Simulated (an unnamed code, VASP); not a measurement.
MoS2: VASP beside the unnamed code

Contents of INCAR:

```
  ALGO = Normal
  DIPOL = 0.5 0.5 0.390
  EDIFF = 1E-6
  ENCUT = 520
  GGA = PE
  IDIPOL = 3
  ISIF = 2
  ISMEAR = 0
  IVDW = 12
  LASPH = T
  LCHARG = F
  LDIPOL = T
  LREAL = F
  LWAVE = F
  NBANDS = 35
  NELM = 80
  PREC = Accurate
  SIGMA = 0.1
```

Contents of KPOINTS:

```
k-points
0
Gamma
  12 12 1
```

Contents of POSCAR:

```
MoS2
1.0
    3.1346592763      0.0000000000      0.0000000000
   -1.5673296382      2.7146945655      0.0000000000
    0.0000000000      0.0000000000     23.9375766064
S Mo
4 2
Direct
    0.0000000000      0.0000000000      0.1879889545
    0.3333333333      0.6666666667      0.3224548763
    0.8333333333      1.0000000000      0.4578069235
    1.1666666667      1.6666666667      0.5922728453
    0.6666666667      0.3333333333      0.2552219154
    1.5000000000      1.3333333333      0.5250398844
```

Input for the unnamed code:

```yaml
crystal:
  lattice:
    - [3.1346592763, 0.0, 0.0]
    - [-1.5673296382, 2.7146945655, 0.0]
    - [0.0, 0.0, 23.9375766064]
  atoms:
    - { symbol: S, position: [0.0, 0.0, 0.1879889545] }
    - { symbol: Mo, position: [0.6666666667, 0.3333333333, 0.2552219154] }
    - { symbol: S, position: [0.3333333333, 0.6666666667, 0.3224548763] }
    - { symbol: S, position: [0.8333333333, 1.0, 0.4578069235] }
    - { symbol: Mo, position: [1.5, 1.3333333333, 0.5250398844] }
    - { symbol: S, position: [1.1666666667, 1.6666666667, 0.5922728453] }
basis:
  ecutwfc: 420
kpoints:
  mp_grid: { grid: [12, 12, 1] }
hamiltonian:
  xc: pbe
  pseudopotentials: { kind: paw, paw: { folder: soft_1 } }
  dispersion: d3bj
scf:
  occupations: { method: gaussian, width: 0.1 }
output:
  forces: true
  eigenvalues: true
efield:
  axis: 3
  dipole_correction: true
  ramp_width: 0.04
```

Alike in both runs: task single point; functional PBE; dispersion D3(BJ); k mesh 12 × 12 × 1; occupations gaussian, width 0.1 eV; no spin polarisation.

```csv
,VASP,unnamed code
version,VASP 6.6.1,unnamed code
potentials or method,"VASP PAW PBE potentials, release 64 (S, Mo_sv)","scalar-relativistic, plane waves, PAW"
plane-wave cutoff (eV),520,420
valence electrons in the cell,52,52
```

```tsv
	VASP	unnamed code	unnamed code less VASP
gap on the k mesh at the Fermi level (eV)	none	none	-
rms of the force components (eV/Å)	0.025	0.025	-0.0006
```

A gap of «none» marks a metal or a gap that the smearing closes.

Cost of the runs:

|  | VASP | unnamed code |
| --- | --- | --- |
| wall time | not given | 39 s |
| run on | 1 core | 2 threads |
| processor | AMD EPYC 9R14 (Zen 4) | Arm Neoverse N1 |
| launch command | `mpirun -np 1 vasp_std > vasp.out` | `dft run input.yaml --threads 2 --pin off --max-ram 6144MiB --backend cpu --events-out ev --progress --plain --runs-dir out` |

Each time is that of a single run on a host shared with other jobs, which can slow it. A run may also have computed things that aren't shown. The unnamed code was a development build. These times show the scale of the cost.
